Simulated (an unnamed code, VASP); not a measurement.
**Two plane-wave programs on ZnCd2SeS2**

```xyz
6
Lattice="3.3366 0.0000 0.0000 -1.6683 2.8896 0.0000 0.0000 0.0000 22.0225" Properties=species:S:1:pos:R:3 pbc="T T T"
Zn    0.0000    0.0000    3.5837
Cd    0.0000    1.9264    1.1810
Cd    0.0000    1.9264    5.8998
Se    0.0000    1.9264    9.7637
S     0.0000    0.0000   11.3929
S     0.0000    0.0000    7.9428
```

Change from the starting cell: species swapped into the MoWSe2S2 type (P3m1, No. 156).

Alike in both runs: functional PBE; k mesh 4 × 4 × 1; occupations gaussian, width 0.15 eV; no spin polarisation.

The unnamed code relaxed the structure, and its values are those at the end. VASP's run is a single point on that final structure, the one shown.

|  | VASP | unnamed code |
| --- | --- | --- |
| version | VASP 6.6.1 | unnamed code |
| potentials or method | VASP PAW PBE potentials, release 64 (Zn, Cd, Se, S) | scalar-relativistic, plane waves, PAW |
| plane-wave cutoff (eV) | 500 | 420 |
| valence electrons in the cell | 54 | 80 |

|  | VASP | unnamed code | unnamed code less VASP |
| --- | --- | --- | --- |
| gap on the k mesh at the Fermi level (eV) | none | none | - |
| rms of the force components (eV/Å) | 0.025 | 0.015 | -0.0106 |

A gap of «none» marks a metal or a gap that the smearing closes. VASP's potentials hold 54 valence electrons a cell and the unnamed code's 80, so a difference there can come from the potentials and not from the codes.

The k mesh is coarse, so the values compare programs but aren't converged.

How long it took:

|  | unnamed code | VASP |
| --- | --- | --- |
| wall time | 42 s | not given |
| run on | 1 thread | 1 core |
| processor | Intel Xeon Platinum 8488C (Sapphire Rapids) | AMD EPYC 7R13 |
| launch command | `dft run input.yaml --threads 1 --pin off --max-ram 2560MiB --backend cpu --events-out ev --progress --plain --runs-dir out` | `mpirun -np 1 vasp_std > vasp.out` |

Each run was timed once on a shared host, so it is rough. The unnamed code's time covers its whole relaxation, of 12 steps. The unnamed code was a development build.
